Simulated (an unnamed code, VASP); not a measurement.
## HgH: VASP beside the unnamed code

Contents of INCAR:

```
SYSTEM = HgH
  ALGO = Normal
  EDIFF = 1E-6
  EDIFFG = -0.025
  ENCUT = 600
  GGA = PE
  IBRION = 2
  ISIF = 3
  ISMEAR = 0
  LASPH = .TRUE.
  LCHARG = .FALSE.
  LREAL = .FALSE.
  LWAVE = .FALSE.
  NELM = 100
  NSW = 90
  PREC = Accurate
  SIGMA = 0.02
```

Contents of KPOINTS:

```
k-points
0
G
  12 12 2
  0 0 0
```

POSCAR

```
HgH
1.0
    3.3021271505      0.0000000000      0.0000000000
   -1.6510635752      2.8597259988      0.0000000000
    0.0000000000      0.0000000000     15.2726651142
Hg H
4 4
Direct
    0.0000000000      0.0000000000      0.0000000000
    0.3333333333      0.6666666667      0.2500000000
    0.0000000000      0.0000000000      0.5000000000
    0.6666666667      0.3333333333      0.7500000000
    0.6666666667      0.3333333333      0.4410922783
    0.3333333333      0.6666666667      0.5589077217
    0.3333333333      0.6666666667      0.9410922783
    0.6666666667      0.3333333333      0.0589077217
```

Input for the unnamed code:

```yaml
crystal:
  lattice:
    - [3.3021271505, 0.0, 0.0]
    - [-1.6510635752, 2.8597259988, 0.0]
    - [0.0, 0.0, 15.2726651142]
  atoms:
    - { symbol: Hg, position: [0.0, 0.0, 0.0] }
    - { symbol: Hg, position: [0.3333333333, 0.6666666667, 0.25] }
    - { symbol: Hg, position: [0.0, 0.0, 0.5] }
    - { symbol: Hg, position: [0.6666666667, 0.3333333333, 0.75] }
    - { symbol: H, position: [0.6666666667, 0.3333333333, 0.4410922783] }
    - { symbol: H, position: [0.3333333333, 0.6666666667, 0.5589077217] }
    - { symbol: H, position: [0.3333333333, 0.6666666667, 0.9410922783] }
    - { symbol: H, position: [0.6666666667, 0.3333333333, 0.0589077217] }
basis:
  ecutwfc: 420
kpoints:
  mp_grid: { grid: [12, 12, 2] }
hamiltonian:
  xc: pbe
scf:
  occupations: { method: gaussian, width: 0.02 }
output:
  forces: true
  stress: true
  eigenvalues: true
relax:
  adjacent_minimum: "off"
  f_tol: 0.025
  max_steps: 70
  cell: { stress_tol: 0.12 }
```

Alike in both runs: task relaxation of cell and atoms; functional PBE; k mesh 12 × 12 × 2; occupations gaussian, width 0.02 eV; no spin polarisation.

```csv
,VASP,unnamed code
version,VASP 6.6.1,unnamed code
potentials or method,"VASP PAW PBE potentials, release 64 (Hg, H)","scalar-relativistic, plane waves, PAW"
plane-wave cutoff (eV),600,420
valence electrons in the cell,52,84
```

```tsv
	VASP	unnamed code	unnamed code less VASP
gap on the k mesh at the Fermi level, each at its own relaxed structure (eV)	0.17	0.18	+0.005
relaxed volume (Å³/atom)	18.39	18.51	+0.118
relaxed length of the cell vector where the two differ most in proportion (Å)	15.617	15.753	+0.1364
```

VASP's potentials hold 52 valence electrons a cell and the unnamed code's 84, so a difference there can come from the potentials and not from the codes.

Neither program's run includes spin-orbit coupling.

Cost of the runs:

|  | VASP | unnamed code |
| --- | --- | --- |
| wall time | not given | 30 s |
| run on | 1 core | 2 threads |
| processor | Intel Xeon 8259CL | Intel Xeon Platinum 8488C (Sapphire Rapids) |
| launch command | `mpirun -np 1 vasp_std > vasp.out` | `dft run input.yaml --threads 2 --pin off --max-ram 5120MiB --backend cpu --events-out ev --progress --plain --runs-dir out` |

Each run was timed once on a host shared with other jobs, which can slow it. The unnamed code's time covers its whole relaxation, of 7 steps. The unnamed code was a development build. These times show the scale of the cost.
